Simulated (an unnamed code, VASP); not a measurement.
# Two plane-wave programs on MnO

```
CELL_PARAMETERS angstrom
3.14380 0.00000 0.00000
-1.57190 2.72261 0.00000
0.00000 0.00000 7.70070
ATOMIC_POSITIONS crystal
Mn 0.00000 0.00000 0.00000
Mn 0.33333 0.66667 0.33333
Mn 0.66667 0.33333 0.66667
O 0.66667 0.33333 0.16667
O 0.00000 0.00000 0.50000
O 0.33333 0.66667 0.83333
```

Alike in both runs: task single point; functional PBE; k mesh 6 × 6 × 4; occupations gaussian, width 0.1 eV; collinear spin.

```csv
,VASP,unnamed code
version,VASP 6.6.1,unnamed code
potentials or method,"VASP PAW PBE potentials, release 64 (Mn_pv, O)","scalar-relativistic, plane waves, PAW"
plane-wave cutoff (eV),600,420
valence electrons in the cell,57,63
```

```csv
,VASP,unnamed code,unnamed code less VASP
gap on the k mesh at the Fermi level (eV),none,none,-
pressure (GPa),-0.7,-0.7,-0.02
net moment per atom (μB),2.37,2.37,0.000
size of the moment on the site where the two differ most (μB),4.31,4.03,-0.283
```

Site moments also hang on the region over which each program counts them. A gap of «none» marks a metal or a gap that the smearing closes. VASP's potentials hold 57 valence electrons a cell and the unnamed code's 63, so a difference there can come from the potentials and not from the codes.

The k mesh is coarse, so the values compare programs but aren't converged.

Cost of the runs:

- unnamed code: 3 s of wall time on 2 threads of an Intel Xeon 6975P-C (Granite Rapids), started by `dft run input.yaml --threads 2 --pin off --max-ram 4096MiB --backend cpu --events-out ev --progress --plain --runs-dir out`.

Each run was timed once on a shared host, so it is rough. A time includes anything else that the run computed. The unnamed code was a development build.
